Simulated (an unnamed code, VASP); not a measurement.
# Two plane-wave programs on Ga3As2P

```
P As Ga
1.0
     4.04362    0.00000    0.00000
    -2.02181    3.50188    0.00000
     0.00000    0.00000    9.91052
P As Ga
1 2 3
Direct
  0.00000 0.00000 0.00003
  0.33333 0.66667 0.33009
  0.66667 0.33333 0.66960
  0.33333 0.66667 0.07676
  0.66667 0.33333 0.41684
  0.00000 0.00000 0.75669
```

Alike in both runs: task single point; functional PBE; k mesh 6 × 6 × 2; no spin polarisation.

|  | VASP | unnamed code |
| --- | --- | --- |
| version | VASP 6.6.1 | unnamed code |
| potentials or method | VASP PAW PBE potentials, release 64 (P, As, Ga_d) | plane waves, PAW |
| plane-wave cutoff (eV) | 520 | 420 |
| occupations | gaussian, width 0.01 eV | fixed |
| valence electrons in the cell | 54 | 74 |

The unnamed code gave:

| Item | Value |
| --- | --- |
| gap on the k mesh at the Fermi level (eV) | 0.31 |
| pressure (GPa) | -1.8 |
| traceless stress, the component that is largest in VASP (GPa) | -0.15 |
| rms of the force components (eV/Å) | 0.009 |

Task: Which values does VASP return?

Result: gap on the k mesh at the Fermi level (eV): 0.31; pressure (GPa): -1.7; traceless stress, the component that is largest in VASP (GPa): -0.15; rms of the force components (eV/Å): 0.010.

Atom by atom the forces differ by 0.004 eV/Å (rms over components). VASP's potentials hold 54 valence electrons a cell and the unnamed code's 74, so a difference there can come from the potentials and not from the codes.

How long it took:

- unnamed code: 4.3 s of wall time on 2 threads of an Arm Neoverse V2, started by `dft run input.yaml --threads 2 --pin off --max-ram 3686MiB --backend cpu --events-out ev --progress --plain --runs-dir out`.

Each run was timed once on a shared host, so it is rough. A run may also have computed things that aren't shown. The unnamed code was a development build. These times show the scale of the cost.
